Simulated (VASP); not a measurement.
# SrHI (P1) in VASP: single point with r2SCAN

Aim: the single point of SrHI with r2SCAN.

Everything below comes from runs of VASP 6.6.1. Logs are shortened: lines on timing, memory, paths and dates and some standing lists are left out, and cuts for length are marked.

**1. The cell of the first run**

The typed cell holds 6 atoms: a = 4.480 Å, b = 4.550 Å, c = 8.481 Å, α = 88.86°, β = 89.27°, γ = 89.50°.

**2. Single point, r2SCAN**

Input file POSCAR:

```
SrHI
1.0
    4.4795000000      0.0196540000      0.0282920000
    0.0196540000      4.5494290000      0.0445680000
    0.0546950000      0.0861590000      8.4801180000
Sr H I
2 2 2
Direct
    0.0003910000      0.5295700000      0.1932360000
    0.0079440000      0.9638490000      0.9776030000
    0.5378800000      0.0193610000      0.8048330000
    0.5288800000      0.5730160000      0.0064900000
    0.9669000000      0.4643860000      0.6995980000
    0.4496470000      0.0080330000      0.2762630000
```

Input file INCAR.step1:

```
SYSTEM = SrHI
  PREC = Accurate
  ENCUT = 440
  ISMEAR = -1
  SIGMA = 0.1
  LREAL = .False.
  LASPH = .True.
  NELM = 120
  NBANDS = 27
  GGA = PE
  ALGO = Normal
  EDIFF = 1E-5
  LWAVE = .True.
  LCHARG = .False.
  GGA_COMPAT = .False.
```

Input file INCAR.step2:

```
SYSTEM = SrHI
  PREC = Accurate
  ENCUT = 440
  EDIFF = 1E-6
  ISMEAR = -1
  SIGMA = 0.1
  LREAL = .False.
  LASPH = .True.
  NELM = 120
  ALGO = Normal
  ISIF = 2
  LWAVE = .False.
  LCHARG = .True.
  METAGGA = R2SCAN
  LMIXTAU = .True.
  LELF = .True.
  LVHAR = .True.
  NBANDS = 27
  ISTART = 1
  GGA_COMPAT = .False.
```

Input file KPOINTS:

```
Automatic mesh
0
Gamma
  4 4 2
  0.5 0 0.5
```

Potentials or basis: VASP PAW PBE potentials, release 64 (Sr_sv, H, I).

Started as:

```console
> cat potpaw_PBE.64/Sr_sv/POTCAR potpaw_PBE.64/H/POTCAR potpaw_PBE.64/I/POTCAR > POTCAR
> cp INCAR.step1 INCAR
> mpirun -np 1 vasp_std > vasp.out
> cp INCAR.step2 INCAR
> mpirun -np 1 vasp_std > vasp.out
```

OUTCAR:

```text
SYSTEM = SrHI
   PREC = Accurate
   ENCUT = 440
   EDIFF = 1E-6
   ISMEAR = -1
   LREAL = .False.
   LASPH = .True.
   NELM = 120
   ISIF = 2
   METAGGA = R2SCAN
   ISTART = 1

 ion  position               nearest neighbor table
   1  0.000  0.530  0.193-   4 2.66   2 2.67   4 2.84   6 3.08   6 3.17   2 3.19   6 3.35   6 3.49
                             5 4.21   5 4.30
   2  0.008  0.964  0.978-   3 2.59   1 2.67   3 2.78   4 2.80   4 2.93   1 3.19   6 3.24   5 3.25
                             5 3.31   6 3.54
   3  0.538  0.019  0.805-   2 2.59   2 2.78
   4  0.529  0.573  0.006-   1 2.66   2 2.80   1 2.84   2 2.93
   5  0.967  0.464  0.700-   2 3.25   2 3.31   1 4.21   1 4.30
   6  0.450  0.008  0.276-   1 3.08   1 3.17   2 3.24   1 3.35   1 3.49   2 3.54

  LATTYP: Found a triclinic cell.
 ALAT       =     4.5496897490
 B/A-ratio  =     1.4095063177
 C/A-ratio  =     3.3508695839
 COS(alpha) =     0.0000770149
 COS(beta)  =     0.5805913823
 COS(gamma) =     0.7155936235

  Lattice vectors:

 A1 = (   0.0196540000,   4.5494290000,   0.0445680000)
 A2 = (   4.4991540000,   4.5690830000,   0.0728600000)
 A3 = (  -8.9743870000,   8.9733910000,  -8.4475660000)

Analysis of symmetry for initial positions (statically):
=====================================================================
 Subroutine PRICEL returns:
 Original cell was already a primitive cell.

 Routine SETGRP: Setting up the symmetry group for a
 triclinic supercell.

 Subroutine GETGRP returns: Found  1 space group operations
 (whereof  1 operations were pure point group operations)
 out of a pool of  2 trial point group operations.

The static configuration has the point symmetry C_1 .

Analysis of symmetry for dynamics (positions and initial velocities):
=====================================================================
 Subroutine PRICEL returns:
 Original cell was already a primitive cell.

 Routine SETGRP: Setting up the symmetry group for a
 triclinic supercell.

 Subroutine GETGRP returns: Found  1 space group operations
 (whereof  1 operations were pure point group operations)
 out of a pool of  2 trial point group operations.

The dynamic configuration has the point symmetry C_1 .

 Subroutine INISYM returns: Found  1 space group operations
 (whereof  1 operations are pure point group operations),
 and found     1 'primitive' translations

----------------------------------------------------------------------------------------

[... 92 lines left out ...]
   LREAL  =      F    real-space projection
   EDIFFG = 0.1E-04   stopping-criterion for IOM
   NSW    =      0    number of steps for IOM
   IBRION =     -1    ionic relax: 0-MD 1-quasi-New 2-CG
   NFREE  =      0    steps in history (QN), initial steepest desc. (CG)
   ISIF   =      2    stress and relaxation
   ISYM   =      2    0-nonsym 1-usesym 2-fastsym
   POTIM  = 0.5000    time-step for ionic-motion
   TEBEG  =    0.0;   TEEND  =   0.0 temperature during run
   PSTRESS=    0.0 pullay stress
   NELECT =      36.0000    total number of electrons
   NUPDOWN=      -1.0000    fix difference up-down
   EMIN   =  10.00;   EMAX   =-10.00  energy-range for DOS
   EFERMI =   0.00;   METHOD = LEGACY
   ISMEAR =    -1;   SIGMA  =   0.10  broadening in eV -4-tet -1-fermi 0-gaus
   EFERMI_NEDOS =   21; number of points for ismear=-14 and -15
   IALGO  =     38    algorithm
   IMIX   =      4    mixing-type and parameters
     AMIX     =   0.40;   BMIX     =  1.00
     AMIX_MAG =   1.60;   BMIX_MAG =  1.00
  volume/ion in A,a.u.               =      28.80       194.34
  Fermi-wavevector in a.u.,A,eV,Ry     =   0.970516  1.834009 12.815335  0.941901
  Thomas-Fermi vector in A             =   2.100657
   LORBIT       =      0    0 simple, 1 ext, 2 COOP (PROOUT), +10 PAW based schemes
   METAGGA = R2SCAN    functional components
   LHFCALC =     F    Hartree Fock is set to
   AEXX    =    0.0000 exact exchange contribution
   IVDW    =     0    specifies the selected vdW correction
   LEPSILON=     F    determine dielectric tensor
   LRPA    =     F    only Hartree local field effects (RPA)
 non-spin polarized calculation
  energy-cutoff  :      440.00
  volume of cell :      172.79
 maximum number of plane-waves:      3634
   NGX = 15   NGY = 15   NGZ = 29

 number of electron      35.9999999 magnetization

 Free energy of the ion-electron system (eV)
  ---------------------------------------------------
  ext. energy  EPLUGINS =         0.00000000
  ---------------------------------------------------
  free energy    TOTEN  =       -87.57324207 eV

  energy without entropy =      -87.49443452  energy(sigma->0) =      -87.53383829

 E-fermi :   3.0919     XC(G=0):  -8.4211

 val. band max:        3.0864395299   @ k =   0.3750   0.0000   0.2500
 cond. band min:       3.1035880487   @ k =  -0.3750  -0.0000   0.2500
 fundamental gap:      0.0171485188
 Fermi energy:         3.0919238015

 k-point     1 :       0.1250    0.0000    0.2500
  band No.  band energies     occupation
      1     -36.2631      2.00000
      2     -34.7641      2.00000
      3     -18.4576      2.00000
      4     -17.6850      2.00000
      5     -17.4844      2.00000
      6     -16.3201      2.00000
[... 469 lines left out ...]
     26       7.3583      0.00000
     27       7.6215      0.00000

------------------------ aborting loop because EDIFF is reached ----------------------------------------

  FORCE on cell =-STRESS in cart. coord.  units (eV):
  Direction    XX          YY          ZZ          XY          YZ          ZX
  --------------------------------------------------------------------------------------
  -------------------------------------------------------------------------------------
  Total       -5.4443204      9.6983362      0.9983734      0.2539296     -1.8137101      0.2174974
  in kB      -50.4818015     89.9266481      9.2572968      2.3545314    -16.8174071      2.0167186
  external PRESSURE =      16.2340478 kB  Pullay stress =       0.0000000 kB

 VOLUME and BASIS-vectors are now :
 -----------------------------------------------------------------------------
  energy-cutoff  :      440.00
  volume of cell :      172.79
      direct lattice vectors                 reciprocal lattice vectors
     4.479500000  0.019654000  0.028292000     0.223252404 -0.000950462 -0.001430275
     0.019654000  4.549429000  0.044568000    -0.000950462  0.219833731 -0.002227406
     0.054695000  0.086159000  8.480118000    -0.000739836 -0.001152184  0.117939366

 POSITION                                       TOTAL-FORCE (eV/Angst)
 -----------------------------------------------------------------------------------
      0.02273      2.42590      1.66228        -0.632610     -1.730708      2.455684
      0.10800      4.46935      8.33337        -0.236363      1.224808     -5.494720
      2.45383      0.16800      6.84116        -0.212249     -0.170524      1.137814
      2.38073      2.61785      0.09554         0.035297     -0.054790      0.708423
      4.37862      2.19197      5.98073         0.292810      0.207836      0.078954
      2.02946      0.06919      2.35582         0.753115      0.523379      1.113845
 -----------------------------------------------------------------------------------
    total drift:                                0.000450      0.000554      0.000218

  FREE ENERGIE OF THE ION-ELECTRON SYSTEM (eV)
  ---------------------------------------------------
  free  energy   TOTEN  =       -87.5732420687 eV

  energy  without entropy=      -87.4944345159  energy(sigma->0) =      -87.53383829
```

OUTCAR.step1:

```text
SYSTEM = SrHI
   PREC = Accurate
   ENCUT = 440
   ISMEAR = -1
   LREAL = .False.
   LASPH = .True.
   NELM = 120
[... 710 lines left out ...]
      2.38073      2.61785      0.09554         0.030302     -0.031061      0.613769
      4.37862      2.19197      5.98073         0.237948      0.155415      0.131637
      2.02946      0.06919      2.35582         0.711180      0.481859      1.027562
 -----------------------------------------------------------------------------------
    total drift:                                0.000647      0.000639     -0.002451

  FREE ENERGIE OF THE ION-ELECTRON SYSTEM (eV)
  ---------------------------------------------------
  free  energy   TOTEN  =       -13.7316182085 eV

  energy  without entropy=      -13.6407388715  energy(sigma->0) =      -13.68617854
```

It took 3.3 min on 1 thread of Intel Xeon Platinum 8375C at 2.90GHz (Ice Lake), shared host; peak memory 0.28 GiB.

Results:

| Quantity | Value |
| --- | --- |
| Free energy | -87.5732 eV |
| Pressure | 1.6 GPa |
| Largest force | 5.635 eV/Å |
| Band gap on the k mesh | 0.06 eV |

Forces on the atoms (eV/Å):
```
Sr  -0.633 -1.731  2.456
Sr  -0.236  1.225 -5.495
H   -0.212 -0.171  1.138
H    0.035 -0.055  0.708
I    0.293  0.208  0.079
I    0.753  0.523  1.114
```

Levels at points of the mesh, in eV from the valence-band top:
| k point | band 15 | band 16 | band 17 | band 18 | band 19 | band 20 | band 21 | band 22 |
| --- | --- | --- | --- | --- | --- | --- | --- | --- |
| (0.12, 0.00, 0.25) | -2.46 | -2.03 | -1.73 | -0.57 | 0.07 | 0.81 | 1.11 | 1.72 |

Caveat: the stress differs along the axes, from -5 to 9 GPa; the smearing spreads over this small gap; semilocal functionals underestimate gaps, and a narrow one can read as zero; the PAW data sets were made with another functional, which shifts forces and pressure a little; spin-orbit coupling is left out, which moves the levels of the heavy elements; a shifted mesh leaves out Γ, where band edges can lie. A k mesh can miss the band edges.

The gap in the log of VASP goes by the Fermi energy; the results here count the filled bands.